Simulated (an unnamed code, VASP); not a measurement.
Two plane-wave programs on TePb

```
Pb Te
1.0
     4.54395    0.00000    0.00000
    -2.27198    3.93518    0.00000
     0.00000    0.00000    7.92576
Pb Te
2 2
Cartesian
  0.0000 0.0000 0.0000
  0.0000 0.0000 3.9629
  0.0000 2.6235 1.9814
  2.2720 1.3117 5.9443
```

Alike in both runs: task single point; functional HSE06; k mesh 6 × 6 × 2; occupations fermi-dirac, width 0.02 eV; no spin polarisation.

```csv
,VASP,unnamed code
version,VASP 6.6.1,unnamed code
potentials or method,"VASP PAW PBE potentials, release 64 (Pb_d, Te)","plane waves, PAW"
plane-wave cutoff (eV),520,420
valence electrons in the cell,40,60
```

```tsv
	VASP	unnamed code	unnamed code less VASP
pressure (GPa)	-0.3	-0.1	+0.18
traceless stress, the component that is largest in VASP (GPa)	-0.25	-0.25	+0.004
```

VASP's potentials hold 40 valence electrons a cell and the unnamed code's 60, so a difference there can come from the potentials and not from the codes. The unnamed code's warnings: stress exchange threshold loose, stress scf threshold loose.

Spin-orbit coupling is off throughout.

Time and hardware:

|  | VASP | unnamed code |
| --- | --- | --- |
| wall time | not given | 69 s |
| run on | 4 cores (one MPI rank each) | 2 threads |
| processor | Intel Xeon 6975P-C (Granite Rapids) | AMD EPYC 9R45 (Zen 5) |
| launch command | `mpirun -np 4 vasp_std > vasp.out` | `dft run input.yaml --threads 2 --pin off --max-ram 2211MiB --backend cpu --events-out ev --progress --plain --runs-dir out` |

Each time is that of a single run on a shared host, so it is rough. A time includes anything else that the run computed. The unnamed code was a development build.
